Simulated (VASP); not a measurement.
# CdS (P6_3mc) in VASP: further runs

Aim: see how the results for CdS move with the level of theory and the settings. Levels: PBE, r2SCAN. Tasks: relaxation of the atoms.

All numbers are computed with VASP 6.6.1; they aren't measurements. Logs are shortened: lines on timing, memory, paths and dates and some standing lists are left out, and cuts for length are marked.

**1. The cell of the first run**

Symmetry: P6_3mc, No. 186, hexagonal system. Conventional cell: a = 4.169 Å, b = 4.169 Å, c = 6.780 Å, α = 90.00°, β = 90.00°, γ = 120.00°. Within 3.4 Å of Cd (site symmetry 3m) lie 4 S at 2.55 Å. Within 3.4 Å of S (site symmetry 3m) lie 4 Cd at 2.55 Å.

**2. Relaxation of the atoms, PBE**

INCAR reads:

```
ALGO = Normal
EDIFF = 1E-6
EDIFFG = -0.02
ENCUT = 520
GGA = PE
IBRION = 2
ISIF = 2
ISMEAR = -1
LASPH = True
LCHARG = False
LREAL = False
LWAVE = False
NELM = 100
NSW = 80
PREC = Accurate
SIGMA = 0.01
```

KPOINTS reads:

```
k-points
0
Gamma
  9 9 5
```

POSCAR reads:

```
CdS
1.0
    4.1688380995      0.0000000000      0.0000000000
   -2.0844190498      3.6103196984      0.0000000000
    0.0000000000      0.0000000000      6.7796174100
Cd S
2 2
Direct
    0.6666666667      0.3333333333      0.5002243700
    0.3333333333      0.6666666667      0.0002243700
    0.6666666667      0.3333333333      0.8767756300
    0.3333333333      0.6666666667      0.3767756300
```

Potentials or basis: VASP PAW PBE potentials, release 64 (Cd, S).

Run with:

```console
cat potpaw_PBE.64/Cd/POTCAR potpaw_PBE.64/S/POTCAR > POTCAR
mpirun -np 1 vasp_std > vasp.out
```

OUTCAR:

```text
EDIFF = 1E-6
   EDIFFG = -0.02
   ENCUT = 520
   GGA = PE
   IBRION = 2
   ISIF = 2
   ISMEAR = -1
   LASPH = True
   LREAL = False
   NELM = 100
   NSW = 80
   PREC = Accurate

 ion  position               nearest neighbor table
   1  0.667  0.333  0.500-   4 2.55   4 2.55   4 2.55   3 2.55
   2  0.333  0.667  0.000-   3 2.55   3 2.55   3 2.55   4 2.55
   3  0.667  0.333  0.877-   2 2.55   2 2.55   2 2.55   1 2.55
   4  0.333  0.667  0.377-   1 2.55   1 2.55   1 2.55   2 2.55

  LATTYP: Found a hexagonal cell.
 ALAT       =     4.1688380995
 C/A-ratio  =     1.6262606626

  Lattice vectors:

 A1 = (   4.1688380995,   0.0000000000,   0.0000000000)
 A2 = (  -2.0844190498,   3.6103196984,   0.0000000000)
 A3 = (   0.0000000000,   0.0000000000,   6.7796174100)

Analysis of symmetry for initial positions (statically):
=====================================================================
 Subroutine PRICEL returns:
 Original cell was already a primitive cell.

 Routine SETGRP: Setting up the symmetry group for a
 hexagonal supercell.

 Subroutine GETGRP returns: Found 12 space group operations
 (whereof  6 operations were pure point group operations)
 out of a pool of 24 trial point group operations.

The static configuration has the point symmetry C_3v.
 The point group associated with its full space group is C_6v.

Analysis of symmetry for dynamics (positions and initial velocities):
=====================================================================
 Subroutine PRICEL returns:
 Original cell was already a primitive cell.

 Routine SETGRP: Setting up the symmetry group for a
 hexagonal supercell.

 Subroutine GETGRP returns: Found 12 space group operations
 (whereof  6 operations were pure point group operations)
 out of a pool of 24 trial point group operations.

The dynamic configuration has the point symmetry C_3v.
 The point group associated with its full space group is C_6v.

 Subroutine INISYM returns: Found 12 space group operations
 (whereof  6 operations are pure point group operations),
 and found     1 'primitive' translations

----------------------------------------------------------------------------------------

                                     Primitive cell

  volume of cell :     102.0389

  direct lattice vectors                    reciprocal lattice vectors
     4.168838100  0.000000000  0.000000000     0.239874991  0.138491890  0.000000000
    -2.084419050  3.610319698  0.000000000     0.000000000  0.276983781  0.000000000
     0.000000000  0.000000000  6.779617410     0.000000000  0.000000000  0.147500949

  length of vectors
     4.168838100  4.168838099  6.779617410     0.276983781  0.276983781  0.147500949

  position of ions in fractional coordinates (direct lattice)
     0.666666667  0.333333333  0.500224370
     0.333333333  0.666666667  0.000224370
     0.666666667  0.333333333  0.876775630
     0.333333333  0.666666667  0.376775630

  ion indices of the primitive-cell ions
   primitive index   ion index
                 1           1
                 2           2
                 3           3
                 4           4

----------------------------------------------------------------------------------------

 KPOINTS: k-points

Automatic generation of k-mesh.
 Grid dimensions read from file:
 generate k-points for:    9    9    5

 Generating k-lattice:

  Cartesian coordinates                     Fractional coordinates (reciprocal lattice)
     0.026652777  0.015387988  0.000000000     0.111111111  0.000000000  0.000000000
     0.000000000  0.030775976  0.000000000     0.000000000  0.111111111  0.000000000
     0.000000000  0.000000000  0.029500190     0.000000000  0.000000000  0.200000000

  Length of vectors
     0.030775976  0.030775976  0.029500190

  Shift w.r.t. Gamma in fractional coordinates (k-lattice)
     0.000000000  0.000000000  0.000000000

 Subroutine IBZKPT returns following result:
 ===========================================

 Found     36 irreducible k-points:

 Following reciprocal coordinates:
            Coordinates               Weight
  0.000000  0.000000  0.000000      1.000000
  0.111111  0.000000  0.000000      6.000000
  0.222222  0.000000  0.000000      6.000000
  0.333333  0.000000  0.000000      6.000000
  0.444444  0.000000  0.000000      6.000000
  0.111111  0.111111  0.000000      6.000000
[... 16 lines left out ...]
  0.333333  0.222222  0.200000     24.000000
  0.333333  0.333333  0.200000      4.000000
 [... further k-points ...]
   k-points           NKPTS =     36   k-points in BZ     NKDIM =     36   number of bands    NBANDS=     22
   number of dos      NEDOS =    301   number of ions     NIONS =      4
   total plane-waves  NPLWV =  51200
   dimension x,y,z NGX =    32 NGY =   32 NGZ =   50
   dimension x,y,z NGXF=    64 NGYF=   64 NGZF=  100
   ions per type =               2   2
   NGX,Y,Z   is equivalent  to a cutoff of  12.76, 12.76, 12.26 a.u.
   NGXF,Y,Z  is equivalent  to a cutoff of  25.52, 25.52, 24.52 a.u.
 SYSTEM =  unknown system
   PREC   = accura    normal or accurate (medium, high low for compatibility)
   ISTART =      0    job   : 0-new  1-cont  2-samecut
   ICHARG =      2    charge: 1-file 2-atom 10-const
   ISPIN  =      1    spin polarized calculation?
   LNONCOLLINEAR =      F non collinear calculations
   LSORBIT =      F    spin-orbit coupling
   LASPH  =      T    aspherical Exc in radial PAW
   ENCUT  =  520.0 eV  38.22 Ry    6.18 a.u.   7.75  7.75 12.61*2*pi/ulx,y,z
   NELM   =    100;   NELMIN=  2; NELMDL= -5     # of ELM steps
   EDIFF  = 0.1E-05   stopping-criterion for ELM
   LREAL  =      F    real-space projection
   EDIFFG = -.2E-01   stopping-criterion for IOM
   NSW    =     80    number of steps for IOM
   IBRION =      2    ionic relax: 0-MD 1-quasi-New 2-CG
   NFREE  =      1    steps in history (QN), initial steepest desc. (CG)
   ISIF   =      2    stress and relaxation
   ISYM   =      2    0-nonsym 1-usesym 2-fastsym
   POTIM  = 0.5000    time-step for ionic-motion
   TEBEG  =    0.0;   TEEND  =   0.0 temperature during run
   PSTRESS=    0.0 pullay stress
   NELECT =      36.0000    total number of electrons
   NUPDOWN=      -1.0000    fix difference up-down
   EMIN   =  10.00;   EMAX   =-10.00  energy-range for DOS
   EFERMI =   0.00;   METHOD = LEGACY
   ISMEAR =    -1;   SIGMA  =   0.01  broadening in eV -4-tet -1-fermi 0-gaus
   EFERMI_NEDOS =   21; number of points for ismear=-14 and -15
   IALGO  =     38    algorithm
   IMIX   =      4    mixing-type and parameters
     AMIX     =   0.40;   BMIX     =  1.00
     AMIX_MAG =   1.60;   BMIX_MAG =  1.00
  volume/ion in A,a.u.               =      25.51       172.15
  Fermi-wavevector in a.u.,A,eV,Ry     =   1.156788  2.186012 18.206746  1.338158
  Thomas-Fermi vector in A             =   2.293405
   LORBIT       =      0    0 simple, 1 ext, 2 COOP (PROOUT), +10 PAW based schemes
   GGA     = PE    functional components
   LHFCALC =     F    Hartree Fock is set to
   AEXX    =    0.0000 exact exchange contribution
   IVDW    =     0    specifies the selected vdW correction
   LEPSILON=     F    determine dielectric tensor
   LRPA    =     F    only Hartree local field effects (RPA)
 conjugate gradient relaxation of ions
 non-spin polarized calculation
  energy-cutoff  :      520.00
  volume of cell :      102.04
 maximum number of plane-waves:      2778
 NGX is ok and might be reduce to    32

 number of electron      35.9999997 magnetization

 Free energy of the ion-electron system (eV)
  ---------------------------------------------------
  ext. energy  EPLUGINS =         0.00000000
  ---------------------------------------------------
  free energy    TOTEN  =       -12.28794161 eV

  energy without entropy =      -12.28794161  energy(sigma->0) =      -12.28794161

 E-fermi :   1.3094     XC(G=0):  -9.0139

 val. band max:        1.0773449063   @ k =   0.0000   0.0000   0.0000
 cond. band min:       2.2401155273   @ k =   0.0000   0.0000   0.0000
 fundamental gap:      1.1627706209
 Fermi energy:         1.3093697804

 k-point     1 :       0.0000    0.0000    0.0000
  band No.  band energies     occupation
      1     -11.1278      2.00000
      2     -10.7212      2.00000
      3      -6.5348      2.00000
      4      -6.5280      2.00000
      5      -6.5280      2.00000
      6      -6.4492      2.00000
[... 14 lines left out ...]
     21       7.5579      0.00000
     22       7.5579      0.00000

 k-point     2 :       0.1111    0.0000    0.0000
  band No.  band energies     occupation
      1     -11.0864      2.00000
      2     -10.7029      2.00000
      3      -6.5224      2.00000
      4      -6.5110      2.00000
      5      -6.4951      2.00000
      6      -6.4297      2.00000
[... 14 lines left out ...]
     21       7.1496      0.00000
     22       7.7412      0.00000

 k-point     3 :       0.2222    0.0000    0.0000
  band No.  band energies     occupation
      1     -10.9779      2.00000
      2     -10.6595      2.00000
      3      -6.4861      2.00000
      4      -6.4725      2.00000
      5      -6.4071      2.00000
      6      -6.3653      2.00000
[... 14 lines left out ...]
     21       6.6471      0.00000
     22       7.6049      0.00000

 k-point     4 :       0.3333    0.0000    0.0000
  band No.  band energies     occupation
      1     -10.8452      2.00000
      2     -10.6187      2.00000
      3      -6.4545      2.00000
      4      -6.4391      2.00000
      5      -6.3210      2.00000
      6      -6.2976      2.00000
[... 14 lines left out ...]
     21       6.4497      0.00000
     22       7.2633      0.00000

 k-point     5 :       0.4444    0.0000    0.0000
  band No.  band energies     occupation
      1     -10.7466      2.00000
      2     -10.6040      2.00000
      3      -6.4408      2.00000
      4      -6.4242      2.00000
      5      -6.2625      2.00000
      6      -6.2555      2.00000
[... 14 lines left out ...]
     21       6.2321      0.00000
     22       7.3655      0.00000

 k-point     6 :       0.1111    0.1111    0.0000
  band No.  band energies     occupation
      1     -11.0114      2.00000
      2     -10.6721      2.00000
      3      -6.4944      2.00000
      4      -6.4855      2.00000
      5      -6.4335      2.00000
      6      -6.3966      2.00000
[... 14 lines left out ...]
     21       6.7954      0.00000
     22       7.4858      0.00000

 k-point     7 :       0.2222    0.1111    0.0000
  band No.  band energies     occupation
      1     -10.8903      2.00000
      2     -10.6306      2.00000
      3      -6.4577      2.00000
      4      -6.4526      2.00000
      5      -6.3443      2.00000
      6      -6.3335      2.00000
[... 324 lines left out ...]
      6      -6.2846      2.00000
[... 14 lines left out ...]
     21       6.5034      0.00000
     22       6.9259      0.00000

 k-point    21 :       0.4444    0.1111    0.2000
  band No.  band energies     occupation
      1     -10.7028      2.00000
      2     -10.6121      2.00000
      3      -6.4293      2.00000
      4      -6.4074      2.00000
      5      -6.2941      2.00000
      6      -6.2643      2.00000
[... 14 lines left out ...]
     21       6.5446      0.00000
     22       6.8846      0.00000

 k-point    22 :       0.2222    0.2222    0.2000
  band No.  band energies     occupation
      1     -10.7622      2.00000
      2     -10.6206      2.00000
      3      -6.4373      2.00000
      4      -6.4044      2.00000
      5      -6.3165      2.00000
      6      -6.2957      2.00000
[... 14 lines left out ...]
     21       6.5547      0.00000
     22       6.9258      0.00000

 k-point    23 :       0.3333    0.2222    0.2000
  band No.  band energies     occupation
      1     -10.6839      2.00000
      2     -10.6132      2.00000
      3      -6.4374      2.00000
      4      -6.3725      2.00000
      5      -6.2996      2.00000
      6      -6.2645      2.00000
[... 14 lines left out ...]
     21       6.3712      0.00000
     22       7.1975      0.00000

 k-point    24 :       0.3333    0.3333    0.2000
  band No.  band energies     occupation
      1     -10.6340      2.00000
      2     -10.6340      2.00000
      3      -6.4429      2.00000
      4      -6.3232      2.00000
      5      -6.3232      2.00000
      6      -6.2562      2.00000
[... 14 lines left out ...]
     21       6.0686      0.00000
     22       7.9357      0.00000

 [... further k-points ...]

------------------------ aborting loop because EDIFF is reached ----------------------------------------

  FORCE on cell =-STRESS in cart. coord.  units (eV):
  Direction    XX          YY          ZZ          XY          YZ          ZX
  --------------------------------------------------------------------------------------
  -------------------------------------------------------------------------------------
  Total        0.9133839      0.9133839      0.9570575     -0.0000000      0.0000000      0.0000000
  in kB       14.3416144     14.3416144     15.0273618     -0.0000000      0.0000000      0.0000000
  external PRESSURE =      14.5701969 kB  Pullay stress =       0.0000000 kB

 VOLUME and BASIS-vectors are now :
 -----------------------------------------------------------------------------
  energy-cutoff  :      520.00
  volume of cell :      102.04
      direct lattice vectors                 reciprocal lattice vectors
     4.168838100  0.000000000  0.000000000     0.239874991  0.138491890  0.000000000
    -2.084419050  3.610319698  0.000000000     0.000000000  0.276983781  0.000000000
     0.000000000  0.000000000  6.779617410     0.000000000  0.000000000  0.147500949

 POSITION                                       TOTAL-FORCE (eV/Angst)
 -----------------------------------------------------------------------------------
      2.08442      1.20344      3.39133         0.000000     -0.000000     -0.003444
     -0.00000      2.40688      0.00152        -0.000000     -0.000000     -0.003444
      2.08442      1.20344      5.94420         0.000000     -0.000000      0.003444
     -0.00000      2.40688      2.55439        -0.000000      0.000000      0.003444
 -----------------------------------------------------------------------------------
    total drift:                               -0.000000      0.000000     -0.000423

  FREE ENERGIE OF THE ION-ELECTRON SYSTEM (eV)
  ---------------------------------------------------
  free  energy   TOTEN  =       -12.2879416113 eV

  energy  without entropy=      -12.2879416113  energy(sigma->0) =      -12.28794161

 reached required accuracy - stopping structural energy minimisation
```

Wall time 45 s (1 thread of Intel Xeon Platinum 8488C (Sapphire Rapids), shared host); peak memory 0.25 GiB.

What came out:

```yaml
Free_energy: -12.2879 eV
Pressure_after_relaxing: 1.5 GPa
Largest_force_after_relaxing: 0.003 eV/Å
Band_gap_on_the_k_mesh: 1.16 eV
```

Forces on the atoms (eV/Å):
```
Cd   0.000  0.000 -0.003
Cd   0.000  0.000 -0.003
S    0.000  0.000  0.003
S    0.000  0.000  0.003
```

Final structure:
```cif
data_structure
_symmetry_space_group_name_H-M 'P 1'
_symmetry_Int_Tables_number 1
_cell_length_a 4.1688
_cell_length_b 4.1688
_cell_length_c 6.7796
_cell_angle_alpha 90.000
_cell_angle_beta 90.000
_cell_angle_gamma 120.000
_cell_volume 102.04
loop_
_atom_site_label
_atom_site_type_symbol
_atom_site_fract_x
_atom_site_fract_y
_atom_site_fract_z
_atom_site_occupancy
Cd1 Cd 0.66667 0.33333 0.50022 1
Cd2 Cd 0.33333 0.66667 0.00022 1
S1 S 0.66667 0.33333 0.87678 1
S2 S 0.33333 0.66667 0.37678 1
```

Caveat: the relaxation stopped at its first step, so nothing moved.

**3. Relaxation of the atoms, r2SCAN**

POSCAR is that of step 2.

INCAR.step1 reads:

```
SYSTEM = CdS
PREC = Accurate
ENCUT = 520
ISMEAR = -1
SIGMA = 0.01
LREAL = .FALSE.
LASPH = .TRUE.
NELM = 60
GGA = PE
ALGO = Normal
EDIFF = 1E-4
LWAVE = .TRUE.
LCHARG = .FALSE.
```

INCAR.step2 reads:

```
SYSTEM = CdS
PREC = Accurate
ENCUT = 520
EDIFF = 1E-7
ISMEAR = -1
SIGMA = 0.01
LREAL = .FALSE.
LASPH = .TRUE.
NELM = 60
ALGO = Normal
ISIF = 2
LWAVE = .FALSE.
LCHARG = .FALSE.
METAGGA = R2SCAN
LMIXTAU = .TRUE.
IBRION = 2
NSW = 80
EDIFFG = -0.02
ISTART = 1
```

KPOINTS reads:

```
regular mesh
0
G
  9 9 5
  0 0 0
```

Potentials or basis: VASP PAW PBE potentials, release 64 (Cd, S).

Run with:

```console
cat potpaw_PBE.64/Cd/POTCAR potpaw_PBE.64/S/POTCAR > POTCAR
cp INCAR.step1 INCAR
mpirun -np 1 vasp_std > vasp.out
cp INCAR.step2 INCAR
mpirun -np 1 vasp_std > vasp.out
```

It took 3.1 min on 1 thread of Intel Xeon Platinum 8488C (Sapphire Rapids), shared host; peak memory 0.27 GiB.

Results (log left out):

```yaml
Free_energy: -59.3830 eV
Pressure_after_relaxing: 0.0 GPa
Largest_force_after_relaxing: 0.006 eV/Å
Band_gap_on_the_k_mesh: 1.61 eV
```

Forces in eV/Å, atoms in the order of the input:
```
Cd   0.000  0.000 -0.006
Cd   0.000  0.000 -0.006
S    0.000  0.000  0.006
S    0.000  0.000  0.006
```

Final structure:
```xyz
4
Lattice="4.1688 0.0000 0.0000 -2.0844 3.6103 0.0000 0.0000 0.0000 6.7796" Properties=species:S:1:pos:R:3 pbc="T T T"
Cd    2.0844    1.2034    3.3913
Cd    0.0000    2.4069    0.0015
S     2.0844    1.2034    5.9442
S     0.0000    2.4069    2.5544
```

Levels at points of the mesh, in eV from the valence-band top:
```tsv
k point	band 16	band 17	band 18	band 19	band 20	band 21
(0.00, 0.00, 0.00)	-0.04	0.00	0.00	1.61	3.22	6.99
```

Caveat: the relaxation stopped at its first step, so nothing moved; the PAW data sets were made with another functional, which shifts forces and pressure a little.
